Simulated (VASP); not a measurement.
A run of VASP 6.6.1 is set up as follows.

INCAR

```
SYSTEM = SrTiO3
  PREC = Accurate
  ENCUT = 600
  EDIFF = 1E-8
  ISMEAR = 0
  SIGMA = 0.01
  LREAL = .FALSE.
  LASPH = .TRUE.
  NELM = 120
  ALGO = Normal
  ISIF = 2
  LWAVE = .FALSE.
  LCHARG = .TRUE.
  GGA = PS
  NBANDS = 28
  IBRION = 8
  NSW = 1
  GGA_COMPAT = .FALSE.
```

Contents of KPOINTS:

```
Automatic mesh
0
G
  6 6 6
  0 0 0
```

POSCAR

```
SrTiO3
1.0
    3.9050000000      0.0000000000      0.0000000000
    0.0000000000      3.9050000000      0.0000000000
    0.0000000000      0.0000000000      3.9050000000
Sr Ti O
1 1 3
Direct
    0.5000000000      0.5000000000      0.5000000000
    0.0000000000      0.0000000000      0.0000000000
    0.5000000000      0.0000000000      0.0000000000
    0.0000000000      0.5000000000      0.0000000000
    0.0000000000      0.0000000000      0.5000000000
```

Potentials or basis: VASP PAW PBE potentials, release 64 (Sr_sv, Ti_sv, O).

Run with:

```bash
$ cat potpaw_PBE.64/Sr_sv/POTCAR potpaw_PBE.64/Ti_sv/POTCAR potpaw_PBE.64/O/POTCAR > POTCAR
$ mpirun -np 1 vasp_std > vasp.out
```

Question: What does it give for the highest phonon frequency at Γ, LO-TO splitting left out?

Answer: 525 cm⁻¹.

Question: Predict the most unstable mode.

Answer: 96i cm⁻¹.

Phonon frequencies in cm⁻¹ (negative: imaginary):
| q point | frequencies |
| --- | --- |
| (0.000, 0.000, 0.000) | -96 -96 -96 1 1 1 153 153 153 228 228 228 525 525 525 |

Caveat: the cell stands under pressure or tension, which shifts response properties; some modes are imaginary.

The PBEsol phonon run behind this needed 25 min (wall time) on one MPI rank of virtual AMD Turin. The host was shared, so the time is rough.
